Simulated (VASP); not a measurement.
# Nd2AlSe3 (P-3m1) in VASP: notebook

The runs below take Nd2AlSe3 through single point, with PBE.

Program: VASP 6.6.1. These are calculated values, not measurements. Logs are shortened: lines on timing, memory, paths and dates and some standing lists are left out, and cuts for length are marked.

## 1. The cell of the first run

It takes space group P-3m1 (No. 164, trigonal). The conventional cell has a = 5.241 Å, b = 5.241 Å, c = 6.019 Å, α = 90.00°, β = 90.00°, γ = 120.00°. Nd (site symmetry 3m) has 8 Se at 3.00 to 3.27 Å and 3 Al at 3.50 Å and 3 Nd at 3.92 Å within 4.0 Å. Within 4.0 Å of Al (site symmetry -3m) lie 8 Se at 3.01 to 3.28 Å and 6 Nd at 3.50 Å. Within 4.0 Å of Se (site symmetry 3m) lie 5 Nd at 3.00 to 3.07 Å and 3 Al at 3.28 Å and 6 Se at 3.50 to 3.93 Å. Within 4.0 Å of Se (site symmetry -3m) lie 2 Al at 3.01 Å and 6 Nd at 3.27 Å and 6 Se at 3.50 Å.

The cell was generated, and may not be a known phase.

## 2. Single point, PBE

File INCAR:

```
  PREC = Accurate
  ENCUT = 690
  EDIFF = 1E-6
  ISMEAR = 0
  SIGMA = 0.1
  LREAL = False
  LASPH = True
  NELM = 300
  ALGO = All
  ISIF = 2
  LWAVE = False
  LCHARG = True
  GGA = PE
  LVHAR = True
  NBANDS = 34
  GGA_COMPAT = False
  LMAXMIX = 6
  ISEARCH = 1
  KPAR = 4
```

File KPOINTS:

```
Automatic mesh
0
Gamma
  6 6 4
```

File POSCAR:

```
Nd2AlSe3
1.0
    5.2412248949      0.0000000000      0.0000000000
   -2.6206124475      4.5390339060      0.0000000000
    0.0000000000      0.0000000000      6.0192417988
Nd Al Se
2 1 3
Direct
    0.3333333333      0.6666666667      0.2933027410
    0.6666666667      0.3333333333      0.7066972590
    0.0000000000      0.0000000000      0.0000000000
    0.3333333333      0.6666666667      0.7917442038
    0.6666666667      0.3333333333      0.2082557962
    0.0000000000      0.0000000000      0.5000000000
```

Potentials or basis: VASP PAW PBE potentials, release 64 (Nd, Al, Se).

Started as:

```sh
cat potpaw_PBE.64/Nd/POTCAR potpaw_PBE.64/Al/POTCAR potpaw_PBE.64/Se/POTCAR > POTCAR
mpirun -np 4 vasp_std > vasp.out
```

OUTCAR:

```text
PREC = Accurate
   ENCUT = 690
   EDIFF = 1E-6
   ISMEAR = 0
   LREAL = False
   LASPH = True
   NELM = 300
   ISIF = 2
   GGA = PE

 ion  position               nearest neighbor table
   1  0.333  0.667  0.293-   4 3.00   4 3.02   5 3.07   5 3.07   5 3.07
   2  0.667  0.333  0.707-   5 3.00   5 3.02   4 3.07   4 3.07   4 3.07
   3  0.000  0.000  0.000-   6 3.01   6 3.01
   4  0.333  0.667  0.792-   1 3.00   1 3.02   2 3.07   2 3.07   2 3.07
   5  0.667  0.333  0.208-   2 3.00   2 3.02   1 3.07   1 3.07   1 3.07
   6  0.000  0.000  0.500-   3 3.01   3 3.01

  LATTYP: Found a hexagonal cell.
 ALAT       =     5.2412248949
 C/A-ratio  =     1.1484418088

  Lattice vectors:

 A1 = (   5.2412248949,   0.0000000000,   0.0000000000)
 A2 = (  -2.6206124475,   4.5390339060,   0.0000000000)
 A3 = (   0.0000000000,   0.0000000000,   6.0192417988)

Analysis of symmetry for initial positions (statically):
=====================================================================
 Subroutine PRICEL returns:
 Original cell was already a primitive cell.

 Routine SETGRP: Setting up the symmetry group for a
 hexagonal supercell.

 Subroutine GETGRP returns: Found 12 space group operations
 (whereof 12 operations were pure point group operations)
 out of a pool of 24 trial point group operations.

The static configuration has the point symmetry D_3d.

Analysis of symmetry for dynamics (positions and initial velocities):
=====================================================================
 Subroutine PRICEL returns:
 Original cell was already a primitive cell.

 Routine SETGRP: Setting up the symmetry group for a
 hexagonal supercell.

 Subroutine GETGRP returns: Found 12 space group operations
 (whereof 12 operations were pure point group operations)
 out of a pool of 24 trial point group operations.

The dynamic configuration has the point symmetry D_3d.

 Subroutine INISYM returns: Found 12 space group operations
 (whereof 12 operations are pure point group operations),
 and found     1 'primitive' translations

----------------------------------------------------------------------------------------

                                     Primitive cell

  volume of cell :     143.1983

  direct lattice vectors                    reciprocal lattice vectors
     5.241224895  0.000000000  0.000000000     0.190795095  0.110155599  0.000000000
    -2.620612448  4.539033906  0.000000000     0.000000000  0.220311199  0.000000000
     0.000000000  0.000000000  6.019241799     0.000000000  0.000000000  0.166133881

  length of vectors
     5.241224895  5.241224895  6.019241799     0.220311199  0.220311199  0.166133881

  position of ions in fractional coordinates (direct lattice)
     0.333333333  0.666666667  0.293302741
     0.666666667  0.333333333  0.706697259
     0.000000000  0.000000000  0.000000000
     0.333333333  0.666666667  0.791744204
     0.666666667  0.333333333  0.208255796
     0.000000000  0.000000000  0.500000000

  ion indices of the primitive-cell ions
   primitive index   ion index
                 1           1
                 2           2
                 3           3
                 4           4
                 5           5
                 6           6

----------------------------------------------------------------------------------------

 KPOINTS: Automatic mesh

Automatic generation of k-mesh.
 Grid dimensions read from file:
 generate k-points for:    6    6    4

 Generating k-lattice:

  Cartesian coordinates                     Fractional coordinates (reciprocal lattice)
     0.031799182  0.018359267  0.000000000     0.166666667  0.000000000  0.000000000
     0.000000000  0.036718533  0.000000000     0.000000000  0.166666667  0.000000000
     0.000000000  0.000000000  0.041533470     0.000000000  0.000000000  0.250000000

  Length of vectors
     0.036718533  0.036718533  0.041533470

  Shift w.r.t. Gamma in fractional coordinates (k-lattice)
     0.000000000  0.000000000  0.000000000

 Subroutine IBZKPT returns following result:
 ===========================================

 Found     24 irreducible k-points:

 Following reciprocal coordinates:
            Coordinates               Weight
  0.000000  0.000000  0.000000      1.000000
  0.166667 -0.000000  0.000000      6.000000
  0.333333  0.000000  0.000000      6.000000
  0.500000 -0.000000  0.000000      3.000000
  0.166667  0.166667  0.000000      6.000000
  0.333333  0.166667  0.000000     12.000000
[... 16 lines left out ...]
  0.333333  0.166667  0.500000     12.000000
  0.333333  0.333333  0.500000      2.000000
   k-points           NKPTS =     24   k-points in BZ     NKDIM =     24   number of bands    NBANDS=     34
   number of dos      NEDOS =    301   number of ions     NIONS =      6
   total plane-waves  NPLWV = 124416
   dimension x,y,z NGX =    48 NGY =   48 NGZ =   54
   dimension x,y,z NGXF=    96 NGYF=   96 NGZF=  108
   ions per type =               2   1   3
   NGX,Y,Z   is equivalent  to a cutoff of  15.23, 15.23, 14.91 a.u.
   NGXF,Y,Z  is equivalent  to a cutoff of  30.45, 30.45, 29.83 a.u.
 SYSTEM =  unknown system
   PREC   = accura    normal or accurate (medium, high low for compatibility)
   ISTART =      0    job   : 0-new  1-cont  2-samecut
   ICHARG =      2    charge: 1-file 2-atom 10-const
   ISPIN  =      1    spin polarized calculation?
   LNONCOLLINEAR =      F non collinear calculations
   LSORBIT =      F    spin-orbit coupling
   LASPH  =      T    aspherical Exc in radial PAW
   ENCUT  =  690.0 eV  50.71 Ry    7.12 a.u.  11.23 11.23 12.89*2*pi/ulx,y,z
   NELM   =    300;   NELMIN=  2; NELMDL= -5     # of ELM steps
   EDIFF  = 0.1E-05   stopping-criterion for ELM
   LREAL  =      F    real-space projection
   EDIFFG = 0.1E-04   stopping-criterion for IOM
   NSW    =      0    number of steps for IOM
   IBRION =     -1    ionic relax: 0-MD 1-quasi-New 2-CG
   NFREE  =      0    steps in history (QN), initial steepest desc. (CG)
   ISIF   =      2    stress and relaxation
   ISYM   =      2    0-nonsym 1-usesym 2-fastsym
   POTIM  = 0.5000    time-step for ionic-motion
   TEBEG  =    0.0;   TEEND  =   0.0 temperature during run
   PSTRESS=    0.0 pullay stress
   NELECT =      49.0000    total number of electrons
   NUPDOWN=      -1.0000    fix difference up-down
   EMIN   =  10.00;   EMAX   =-10.00  energy-range for DOS
   EFERMI =   0.00;   METHOD = LEGACY
   ISMEAR =     0;   SIGMA  =   0.10  broadening in eV -4-tet -1-fermi 0-gaus
   EFERMI_NEDOS =   21; number of points for ismear=-14 and -15
   IALGO  =     58    algorithm
   IMIX   =      4    mixing-type and parameters
     AMIX     =   0.40;   BMIX     =  1.00
     AMIX_MAG =   1.60;   BMIX_MAG =  1.00
  volume/ion in A,a.u.               =      23.87       161.06
  Fermi-wavevector in a.u.,A,eV,Ry     =   1.145058  2.163846 17.839388  1.311158
  Thomas-Fermi vector in A             =   2.281748
   LORBIT       =      0    0 simple, 1 ext, 2 COOP (PROOUT), +10 PAW based schemes
   GGA     = PE    functional components
   LHFCALC =     F    Hartree Fock is set to
   AEXX    =    0.0000 exact exchange contribution
   IVDW    =     0    specifies the selected vdW correction
   LEPSILON=     F    determine dielectric tensor
   LRPA    =     F    only Hartree local field effects (RPA)
 non-spin polarized calculation
 Gauss-broadening in eV      SIGMA  =   0.10
  energy-cutoff  :      690.00
  volume of cell :      143.20
 maximum number of plane-waves:      5922
 NGX is ok and might be reduce to    48

 number of electron      48.9999998 magnetization

 Free energy of the ion-electron system (eV)
  ---------------------------------------------------
  ext. energy  EPLUGINS =         0.00000000
  ---------------------------------------------------
  free energy    TOTEN  =       -31.16950256 eV

  energy without entropy =      -30.89502145  energy(sigma->0) =      -31.03226201

 E-fermi :   5.8223     XC(G=0): -10.2503

 val. band max:        5.8196627982   @ k =   0.1667   0.1667   0.5000
 cond. band min:       5.8280765759   @ k =   0.0000   0.3333   0.2500
 fundamental gap:      0.0084137777
 Fermi energy:         5.8222917967

 k-point     1 :       0.0000    0.0000    0.0000
  band No.  band energies     occupation
      1     -31.4036      2.00000
      2     -31.3671      2.00000
      3     -12.9211      2.00000
      4     -12.8076      2.00000
      5     -12.8076      2.00000
      6     -12.6731      2.00000
[... 26 lines left out ...]
     33       6.2208      0.00000
     34       6.2242      0.00000

 k-point     2 :       0.1667   -0.0000    0.0000
  band No.  band energies     occupation
      1     -31.4011      2.00000
      2     -31.3689      2.00000
      3     -12.9123      2.00000
      4     -12.8432      2.00000
      5     -12.8206      2.00000
      6     -12.7021      2.00000
[... 26 lines left out ...]
     33       6.0661      0.00058
     34       6.1449      0.00001

 k-point     3 :       0.3333    0.0000    0.0000
  band No.  band energies     occupation
      1     -31.3949      2.00000
      2     -31.3739      2.00000
      3     -12.9303      2.00000
      4     -12.8827      2.00000
      5     -12.8438      2.00000
      6     -12.7325      2.00000
[... 26 lines left out ...]
     33       6.0540      0.00110
     34       6.1248      0.00002
[... 704 lines left out ...]
 k-point    23 :       0.3333    0.1667    0.5000
  band No.  band energies     occupation
      1     -31.3887      2.00000
      2     -31.3793      2.00000
      3     -13.0421      2.00000
      4     -13.0113      2.00000
      5     -12.8545      2.00000
      6     -12.6931      2.00000
[... 26 lines left out ...]
     33       6.0167      0.00627
     34       6.0604      0.00079

 k-point    24 :       0.3333    0.3333    0.5000
  band No.  band energies     occupation
      1     -31.3839      2.00000
      2     -31.3839      2.00000
      3     -13.0291      2.00000
      4     -13.0291      2.00000
      5     -12.8929      2.00000
      6     -12.7000      2.00000
[... 26 lines left out ...]
     33       6.0122      0.00760
     34       6.0123      0.00755

------------------------ aborting loop because EDIFF is reached ----------------------------------------

  FORCE on cell =-STRESS in cart. coord.  units (eV):
  Direction    XX          YY          ZZ          XY          YZ          ZX
  --------------------------------------------------------------------------------------
  -------------------------------------------------------------------------------------
  Total       -1.2747107     -1.2747107     -3.9737880      0.0000000      0.0000000      0.0000000
  in kB      -14.2621237    -14.2621237    -44.4607991      0.0000000      0.0000000      0.0000000
  external PRESSURE =     -24.3283488 kB  Pullay stress =       0.0000000 kB

 VOLUME and BASIS-vectors are now :
 -----------------------------------------------------------------------------
  energy-cutoff  :      690.00
  volume of cell :      143.20
      direct lattice vectors                 reciprocal lattice vectors
     5.241224895  0.000000000  0.000000000     0.190795095  0.110155599  0.000000000
    -2.620612448  4.539033906  0.000000000     0.000000000  0.220311199  0.000000000
     0.000000000  0.000000000  6.019241799     0.000000000  0.000000000  0.166133881

 POSITION                                       TOTAL-FORCE (eV/Angst)
 -----------------------------------------------------------------------------------
     -0.00000      3.02602      1.76546         0.000000     -0.000000     -0.356586
      2.62061      1.51301      4.25378        -0.000000      0.000000      0.356586
      0.00000      0.00000      0.00000        -0.000000      0.000000     -0.000000
     -0.00000      3.02602      4.76570        -0.000000      0.000000      0.047765
      2.62061      1.51301      1.25354         0.000000     -0.000000     -0.047765
      0.00000      0.00000      3.00962        -0.000000      0.000000     -0.000000
 -----------------------------------------------------------------------------------
    total drift:                               -0.000000      0.000000     -0.000000

  FREE ENERGIE OF THE ION-ELECTRON SYSTEM (eV)
  ---------------------------------------------------
  free  energy   TOTEN  =       -31.1695025635 eV

  energy  without entropy=      -30.8950137106  energy(sigma->0) =      -31.03225814
```

Wall time 17 min (4 MPI ranks of Intel Xeon Platinum 8259CL at 2.50GHz (Skylake/Cascade Lake), shared host); peak memory 0.61 GiB.

Results:

```yaml
Free_energy: -31.1695 eV
Pressure: -2.4 GPa
Largest_force: 0.357 eV/Å
Band_gap_on_the_k_mesh: zero (an odd number of electrons rules out a gap without spin polarisation)
```

Forces in eV/Å, atoms in the order of the input:
```
Nd   0.000  0.000 -0.357
Nd   0.000  0.000  0.357
Al   0.000  0.000  0.000
Se   0.000  0.000  0.048
Se   0.000  0.000 -0.048
Se   0.000  0.000  0.000
```

Stress tensor (GPa, compression positive):
```
-1.43  0.00  0.00
 0.00 -1.43  0.00
 0.00  0.00 -4.45
```

Levels at points of the mesh, in eV from the Fermi level:
```csv
k point,band 20,band 21,band 22,band 23,band 24,band 25,band 26,band 27,band 28,band 29
"(0.00, 0.00, 0.00)",-1.79,-1.79,-0.13,-0.13,-0.04,-0.04,0.05,0.09,0.12,0.12
"(0.50, 0.00, 0.00)",-2.03,-1.35,-0.11,-0.08,-0.02,0.00,0.03,0.05,0.09,0.14
"(0.00, 0.00, 0.50)",-1.96,-0.14,-0.04,-0.01,-0.01,0.03,0.03,0.08,0.08,0.13
"(0.50, 0.00, 0.50)",-1.84,-0.71,-0.16,-0.09,-0.04,0.02,0.03,0.05,0.06,0.09
```

Caveat: spin-orbit coupling is left out, which moves the levels of the heavy elements; an odd number of electrons without spin polarisation forces a metal; a magnetic or distorted state may lie lower; the run has no spin polarisation; semilocal functionals describe open f shells poorly, which spoils levels, moments and volumes. Spin polarisation is off, so any magnetic state and its effect on volume and gap are missing.

(Part 1 of 2 ends here.)

The gap in the log of VASP goes by the Fermi energy; the results here count the filled bands.